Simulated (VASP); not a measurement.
# Mg8HO8 (a cell with a defect): single point with PBE

System: Mg8HO8 (a cell with a defect).

```
Mg O H
1.0
     0.00000    4.22700    4.22700
     4.22700    0.00000    4.22700
     4.22700    4.22700    0.00000
Mg O H
8 8 1
Direct
  0.02189 0.01687 0.98022
  0.99686 0.00892 0.49671
  0.00055 0.50905 0.98914
  0.00059 0.50899 0.50045
  0.48020 0.01691 0.98005
  0.48037 0.01688 0.52174
  0.49883 0.50294 0.99868
  0.48930 0.50905 0.50040
  0.25139 0.25328 0.24722
  0.24371 0.26825 0.74356
  0.24786 0.75958 0.24405
  0.24784 0.75958 0.74769
  0.74742 0.25339 0.24726
  0.74738 0.25328 0.75124
  0.74749 0.75722 0.24735
  0.74420 0.75959 0.74770
  0.68014 0.95835 0.18000
```

```yaml
Program: VASP 6.6.1
Task: single point
Functional: PBE
Potentials_or_basis: VASP PAW PBE potentials, release 64 (Mg, O, H)
Cutoff: 520 eV
k_mesh: 2 × 2 × 2
Occupations: gaussian, width 0.05 eV
Spin: no spin polarisation
Dipole_correction: no
Charge: 1
Further_INCAR_settings: LREAL = Auto; ALGO = Normal; EDIFF = 1e-06; NBANDS = 46; NELECT = 64.0
```

```json
{"Largest force": "0.141 eV/Å"}
```

Forces on the atoms (eV/Å):
```
Mg  -0.009  0.010  0.024
Mg  -0.008  0.007 -0.007
Mg  -0.009  0.000  0.000
Mg   0.002  0.008  0.002
Mg  -0.009 -0.023 -0.009
Mg   0.024  0.010 -0.010
Mg   0.010 -0.008  0.009
Mg   0.001  0.000 -0.009
O   -0.001  0.002  0.005
O    0.002 -0.003  0.002
O   -0.002  0.000  0.000
O   -0.001  0.000 -0.001
O   -0.002 -0.004 -0.002
O    0.005  0.002 -0.002
O   -0.084  0.077 -0.084
O    0.000  0.000 -0.001
H    0.081 -0.076  0.081
```

Levels at points of the mesh, in eV from the Fermi level:
```csv
k point,band 30,band 31,band 32,band 33,band 34,band 35
"(0.00, 0.00, 0.00)",-0.36,-0.30,-0.30,3.83,6.11,7.45
"(0.50, 0.00, 0.00)",-0.61,-0.57,-0.56,5.54,6.72,8.04
"(0.00, 0.50, 0.00)",-0.65,-0.55,-0.55,6.13,6.69,7.86
"(0.00, 0.00, 0.50)",-0.61,-0.57,-0.56,5.54,6.72,8.04
"(0.50, 0.50, 0.50)",-0.61,-0.57,-0.56,5.54,6.72,8.04
"(0.50, 0.50, 0.00)",-0.81,-0.77,-0.68,6.43,7.56,8.30
"(0.00, 0.50, 0.50)",-0.81,-0.77,-0.68,6.43,7.56,8.30
"(0.50, 0.00, 0.50)",-0.81,-0.77,-0.68,6.43,7.56,8.30
```

Wall time 2.1 min on 1 thread of Intel Xeon 8481C, on a shared host, peak memory 0.33 GiB.

Caveat: the k points lie up to 0.64 Å⁻¹ apart; the cell carries a net charge on a neutralising background, which shifts energy and pressure; the cell is charged against a uniform background, so pressure and absolute levels hang on convention.
